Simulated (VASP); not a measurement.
# ZrSe2 in VASP: further runs

Aim: see how the results for ZrSe2 move with the level of theory and the settings. Levels: PBEsol, r2SCAN. Tasks: single point.

Program: VASP 6.6.1. These are calculated values, not measurements. Logs are shortened: lines on timing, memory, paths and dates and some standing lists are left out, and cuts for length are marked.

## Step 1: The cell of the first run

The cell holds a slab with vacuum, 3 atoms: a = 3.739 Å, b = 3.739 Å, c = 18.000 Å, α = 90.00°, β = 90.00°, γ = 120.00°.

## Step 2: Single point, PBEsol

The input, INCAR:

```
PREC = Accurate
ENCUT = 400
EDIFF = 1E-6
ISMEAR = -1
SIGMA = 0.05
LREAL = F
LASPH = T
NELM = 120
ALGO = Normal
ISIF = 2
LWAVE = F
LCHARG = F
GGA = PS
NBANDS = 19
GGA_COMPAT = F
NELMDL = -8
```

The input, KPOINTS:

```
Automatic mesh
0
Gamma
  9 9 1
```

The input, POSCAR:

```
ZrSe2
1.0
    3.7390540000      0.0000000000      0.0000000000
   -1.8695270000      3.2381160000      0.0000000000
    0.0000000000      0.0000000000     18.0000000000
Zr Se
1 2
Direct
    0.0000000000      0.0000000000      0.5000000000
    0.3333330000      0.6666670000      0.5876920000
    0.6666670000      0.3333330000      0.4123080000
```

Potentials or basis: VASP PAW PBE potentials, release 64 (Zr_sv, Se).

Started as:

```
$ cat potpaw_PBE.64/Zr_sv/POTCAR potpaw_PBE.64/Se/POTCAR > POTCAR
$ mpirun -np 1 vasp_std > vasp.out
```

OUTCAR:

```text
PREC = Accurate
   ENCUT = 400
   EDIFF = 1E-6
   ISMEAR = -1
   LREAL = F
   LASPH = T
   NELM = 120
   ISIF = 2
   GGA = PS
   NELMDL = -8

 ion  position               nearest neighbor table
   1  0.000  0.000  0.500-   2 2.67   3 2.67   3 2.67   2 2.67   3 2.67   2 2.67
   2  0.333  0.667  0.588-   1 2.67   1 2.67   1 2.67
   3  0.667  0.333  0.412-   1 2.67   1 2.67   1 2.67

  LATTYP: Found a hexagonal cell.
 ALAT       =     3.7390540000
 C/A-ratio  =     4.8140518965

  Lattice vectors:

 A1 = (   3.7390540000,   0.0000000000,   0.0000000000)
 A2 = (  -1.8695270000,   3.2381160000,   0.0000000000)
 A3 = (   0.0000000000,   0.0000000000,  18.0000000000)

Analysis of symmetry for initial positions (statically):
=====================================================================
 Subroutine PRICEL returns:
 Original cell was already a primitive cell.

 Routine SETGRP: Setting up the symmetry group for a
 hexagonal supercell.

 Subroutine GETGRP returns: Found 12 space group operations
 (whereof 12 operations were pure point group operations)
 out of a pool of 24 trial point group operations.

The static configuration has the point symmetry D_3d.

Analysis of symmetry for dynamics (positions and initial velocities):
=====================================================================
 Subroutine PRICEL returns:
 Original cell was already a primitive cell.

 Routine SETGRP: Setting up the symmetry group for a
 hexagonal supercell.

 Subroutine GETGRP returns: Found 12 space group operations
 (whereof 12 operations were pure point group operations)
 out of a pool of 24 trial point group operations.

The dynamic configuration has the point symmetry D_3d.

 Subroutine INISYM returns: Found 12 space group operations
 (whereof 12 operations are pure point group operations),
 and found     1 'primitive' translations

----------------------------------------------------------------------------------------

                                     Primitive cell

  volume of cell :     217.9348

  direct lattice vectors                    reciprocal lattice vectors
[... 68 lines left out ...]
   ISTART =      0    job   : 0-new  1-cont  2-samecut
   ICHARG =      2    charge: 1-file 2-atom 10-const
   ISPIN  =      1    spin polarized calculation?
   LNONCOLLINEAR =      F non collinear calculations
   LSORBIT =      F    spin-orbit coupling
   LASPH  =      T    aspherical Exc in radial PAW
   ENCUT  =  400.0 eV  29.40 Ry    5.42 a.u.   6.10  6.10 29.35*2*pi/ulx,y,z
   NELM   =    120;   NELMIN=  2; NELMDL= -8     # of ELM steps
   EDIFF  = 0.1E-05   stopping-criterion for ELM
   LREAL  =      F    real-space projection
   EDIFFG = 0.1E-04   stopping-criterion for IOM
   NSW    =      0    number of steps for IOM
   IBRION =     -1    ionic relax: 0-MD 1-quasi-New 2-CG
   NFREE  =      0    steps in history (QN), initial steepest desc. (CG)
   ISIF   =      2    stress and relaxation
   ISYM   =      2    0-nonsym 1-usesym 2-fastsym
   POTIM  = 0.5000    time-step for ionic-motion
   TEBEG  =    0.0;   TEEND  =   0.0 temperature during run
   PSTRESS=    0.0 pullay stress
   NELECT =      24.0000    total number of electrons
   NUPDOWN=      -1.0000    fix difference up-down
   EMIN   =  10.00;   EMAX   =-10.00  energy-range for DOS
   EFERMI =   0.00;   METHOD = LEGACY
   ISMEAR =    -1;   SIGMA  =   0.05  broadening in eV -4-tet -1-fermi 0-gaus
   EFERMI_NEDOS =   21; number of points for ismear=-14 and -15
   IALGO  =     38    algorithm
   IMIX   =      4    mixing-type and parameters
     AMIX     =   0.40;   BMIX     =  1.00
     AMIX_MAG =   1.60;   BMIX_MAG =  1.00
  volume/ion in A,a.u.               =      72.64       490.23
  Fermi-wavevector in a.u.,A,eV,Ry     =   0.784699  1.482866  8.377819  0.615752
  Thomas-Fermi vector in A             =   1.888885
   LORBIT       =      0    0 simple, 1 ext, 2 COOP (PROOUT), +10 PAW based schemes
   GGA     = PS    functional components
   LHFCALC =     F    Hartree Fock is set to
   AEXX    =    0.0000 exact exchange contribution
   IVDW    =     0    specifies the selected vdW correction
   LEPSILON=     F    determine dielectric tensor
   LRPA    =     F    only Hartree local field effects (RPA)
 non-spin polarized calculation
  energy-cutoff  :      400.00
  volume of cell :      217.93
 maximum number of plane-waves:      3988
   NGX = 13   NGY = 13   NGZ = 59

 number of electron      23.9999998 magnetization

 Free energy of the ion-electron system (eV)
  ---------------------------------------------------
  ext. energy  EPLUGINS =         0.00000000
  ---------------------------------------------------
  free energy    TOTEN  =       -20.74492985 eV

  energy without entropy =      -20.74380869  energy(sigma->0) =      -20.74436927

 E-fermi :  -1.9509     XC(G=0):  -3.8629

 val. band max:       -2.0991496170   @ k =   0.0000   0.0000   0.0000
 cond. band min:      -1.7440810402   @ k =   0.4444   0.0000   0.0000
 fundamental gap:      0.3550685768
 Fermi energy:        -1.9508661083

 k-point     1 :       0.0000    0.0000    0.0000
  band No.  band energies     occupation
      1     -51.3868      2.00000
      2     -29.4850      2.00000
      3     -29.3568      2.00000
      4     -29.3568      2.00000
      5     -15.2336      2.00000
      6     -14.2974      2.00000
[... 241 lines left out ...]
      6     -14.1017      2.00000
[... 11 lines left out ...]
     18       5.2060      0.00000
     19       5.8224      0.00000

------------------------ aborting loop because EDIFF is reached ----------------------------------------

  FORCE on cell =-STRESS in cart. coord.  units (eV):
  Direction    XX          YY          ZZ          XY          YZ          ZX
  --------------------------------------------------------------------------------------
  -------------------------------------------------------------------------------------
  Total        0.0466352      0.0466352      0.0477276      0.0000000      0.0000000      0.0000000
  in kB        0.3428452      0.3428453      0.3508760      0.0000000      0.0000000      0.0000000
  external PRESSURE =       0.3455222 kB  Pullay stress =       0.0000000 kB

 VOLUME and BASIS-vectors are now :
 -----------------------------------------------------------------------------
  energy-cutoff  :      400.00
  volume of cell :      217.93
      direct lattice vectors                 reciprocal lattice vectors
     3.739054000  0.000000000  0.000000000     0.267447328  0.154410775  0.000000000
    -1.869527000  3.238116000  0.000000000     0.000000000  0.308821549  0.000000000
     0.000000000  0.000000000 18.000000000     0.000000000  0.000000000  0.055555556

 POSITION                                       TOTAL-FORCE (eV/Angst)
 -----------------------------------------------------------------------------------
      0.00000      0.00000      9.00000        -0.000000      0.000000      0.000000
     -0.00000      2.15875     10.57846         0.000000     -0.000000      0.029637
      1.86953      1.07937      7.42154        -0.000000      0.000000     -0.029637
 -----------------------------------------------------------------------------------
    total drift:                                0.000000      0.000000      0.000000

  FREE ENERGIE OF THE ION-ELECTRON SYSTEM (eV)
  ---------------------------------------------------
  free  energy   TOTEN  =       -20.7449298525 eV

  energy  without entropy=      -20.7438086927  energy(sigma->0) =      -20.74436927
```

OSZICAR:

```text
N       E                     dE             d eps       ncg     rms          rms(c)
DAV:   1     0.128949541665E+03    0.12895E+03   -0.98867E+03   584   0.810E+02
DAV:   2    -0.826739544544E+01   -0.13722E+03   -0.13463E+03   630   0.205E+02
DAV:   3    -0.220512238735E+02   -0.13784E+02   -0.13730E+02   804   0.521E+01
[... 16 lines left out ...]
DAV:  20    -0.207448758956E+02   -0.41072E-04   -0.14278E-06   537   0.569E-03    0.180E-03
DAV:  21    -0.207449162548E+02   -0.40359E-04   -0.34258E-06   527   0.495E-03    0.151E-03
DAV:  22    -0.207449264366E+02   -0.10182E-04   -0.53608E-07   511   0.216E-03    0.481E-04
DAV:  23    -0.207449289849E+02   -0.25482E-05   -0.97673E-08   450   0.877E-04    0.236E-04
DAV:  24    -0.207449298525E+02   -0.86765E-06   -0.41705E-08   435   0.522E-04
   1 F= -.20744930E+02 E0= -.20744369E+02  d E =-.112116E-02
```

Wall time 60 s (1 thread of Intel Xeon (Emerald Rapids), shared host); peak memory 0.25 GiB.

Results:

```
Free energy            : -20.7449 eV
Largest force          : 0.030 eV/Å
Band gap on the k mesh : 0.35 eV (least direct gap 1.06 eV)
```

Forces in eV/Å, atoms in the order of the input:
```
Zr   0.000  0.000  0.000
Se   0.000  0.000  0.030
Se   0.000  0.000 -0.030
```

Levels at points of the mesh, in eV from the valence-band top:
| k point | band 10 | band 11 | band 12 | band 13 | band 14 | band 15 |
| --- | --- | --- | --- | --- | --- | --- |
| (0.00, 0.00, 0.00) | -1.27 | 0.00 | 0.00 | 1.06 | 1.06 | 1.62 |

Caveat: there is no dipole correction, which matters where the two faces differ; semilocal functionals underestimate gaps, and a narrow one can read as zero; the PAW data sets were made with another functional, which shifts forces and pressure a little.

## Step 3: Single point, r2SCAN

POSCAR is that of step 2.

The input, INCAR.step1:

```
SYSTEM = ZrSe2
PREC = Accurate
ENCUT = 440
ISMEAR = -1
SIGMA = 0.05
LREAL = .False.
LASPH = .True.
NELM = 120
NBANDS = 19
GGA = PE
ALGO = Normal
EDIFF = 1E-5
LWAVE = .True.
LCHARG = .False.
GGA_COMPAT = .False.
NELMDL = -8
```

The input, INCAR.step2:

```
SYSTEM = ZrSe2
PREC = Accurate
ENCUT = 440
EDIFF = 1E-6
ISMEAR = -1
SIGMA = 0.05
LREAL = .False.
LASPH = .True.
NELM = 120
ALGO = Normal
ISIF = 2
LWAVE = .False.
LCHARG = .True.
METAGGA = R2SCAN
LMIXTAU = .True.
LELF = .True.
LVHAR = .True.
NBANDS = 19
ISTART = 1
GGA_COMPAT = .False.
```

The input, KPOINTS:

```
regular mesh
0
Gamma
  9 9 1
  0 0 0
```

Potentials or basis: VASP PAW PBE potentials, release 64 (Zr_sv, Se).

Started as:

```
$ cat potpaw_PBE.64/Zr_sv/POTCAR potpaw_PBE.64/Se/POTCAR > POTCAR
$ cp INCAR.step1 INCAR
$ mpirun -np 1 vasp_std > vasp.out
$ cp INCAR.step2 INCAR
$ mpirun -np 1 vasp_std > vasp.out
```

Wall time 4.8 min (1 thread of Intel Xeon (Emerald Rapids), shared host); peak memory 0.35 GiB.

It converged, with:

* Free energy: -56.0269 eV
* Largest force: 0.155 eV/Å
* Band gap on the k mesh: 0.72 eV (least direct gap 1.40 eV)

Forces on the atoms (eV/Å):
```
Zr   0.000  0.000  0.000
Se   0.000  0.000  0.155
Se   0.000  0.000 -0.155
```

Levels at points of the mesh, in eV from the valence-band top:
```
           k point  band 10  band 11  band 12  band 13  band 14  band 15
(0.00, 0.00, 0.00)    -1.26     0.00     0.00     1.40     1.40     2.04
```

Caveat: there is no dipole correction, which matters where the two faces differ; semilocal functionals underestimate gaps, and a narrow one can read as zero; the PAW data sets were made with another functional, which shifts forces and pressure a little.
